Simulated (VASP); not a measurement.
Input of a VASP 6.6.1 run:

INCAR

```
PREC = Accurate ; ENCUT = 600
EDIFF = 1E-6 ; ISMEAR = -1
SIGMA = 0.03 ; LREAL = F
LASPH = T ; NELM = 120
ALGO = Normal ; ISIF = 2
LWAVE = F ; LCHARG = T
GGA = PS ; LELF = T
LVHAR = T ; NBANDS = 16
GGA_COMPAT = F
```

KPOINTS

```
Automatic mesh
0
Gamma
  11 11 4
```

File POSCAR:

```
BN
1.0
    2.5039917043      0.0000000000      0.0000000000
   -1.2519958522      2.1685204268      0.0000000000
    0.0000000000      0.0000000000      6.5945880000
B N
2 2
Direct
    0.3333333333      0.6666666667      0.2500000000
    0.6666666667      0.3333333333      0.7500000000
    0.3333333333      0.6666666667      0.7500000000
    0.6666666667      0.3333333333      0.2500000000
```

Potentials or basis: VASP PAW PBE potentials, release 64 (B, N).

The run is started by

```sh
$ cat potpaw_PBE.64/B/POTCAR potpaw_PBE.64/N/POTCAR > POTCAR
$ mpirun -np 1 vasp_std > vasp.out
```

(1) Estimate the pressure.

(2) Estimate the band gap on the k mesh.

Results:

(1) 0.7 GPa.

(2) 4.22 eV (least direct gap 4.57 eV).

Caveat: the cell differs from its parent crystal (zz strain of -1 %); the PAW data sets were made with another functional, which shifts forces and pressure a little; this functional lacks dispersion, which binds layers or chains, so the pressure and a relaxed spacing across them are unreliable.

The PBEsol single point behind this (4 atoms in its input) took 23 s of wall time on one MPI rank of Intel Xeon Platinum 8375C (Ice Lake). The host was shared with other jobs.
